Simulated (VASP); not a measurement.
**GdO: single point with PBE**

GdO:

```
Gd O
1.0
     2.80181    0.00000    0.00000
     0.00000    2.80181    0.00000
     0.00000    0.00000    2.80181
Gd O
1 1
Direct
  0.00000 0.00000 0.00000
  0.50000 0.50000 0.50000
```

```yaml
Program: VASP 6.6.1
Task: single point
Functional: PBE
Potentials_or_basis: VASP PAW PBE potentials, release 64 (Gd, O)
Cutoff: 800 eV
k_mesh: 9 × 9 × 9
Occupations: fermi-dirac, width 0.05 eV
Spin: no spin polarisation
```

| Quantity | Value |
| --- | --- |
| Pressure | 34.1 GPa |
| Band gap on the k mesh | zero (bands 12 and 13 overlap by 0.34 eV) |

Levels at points of the mesh, in eV from the Fermi level:
```tsv
k point	band 10	band 11	band 12	band 13	band 14	band 15
(0.00, 0.00, 0.00)	-1.56	-0.26	-0.26	-0.26	0.04	0.55
```

Run time: 56 s on 4 MPI ranks on AMD EPYC 7R43 64-Core Processor (Zen 3) (shared host), peak memory 0.17 GiB a rank.

Caveat: the cell stands under pressure; spin-orbit coupling is left out, which moves the levels of the heavy elements; the run has no spin polarisation; semilocal functionals describe open f shells poorly, which spoils levels, moments and volumes. With open d or f shells a metallic result of PBE can be an artefact of self-interaction; +U or a hybrid may open a gap.
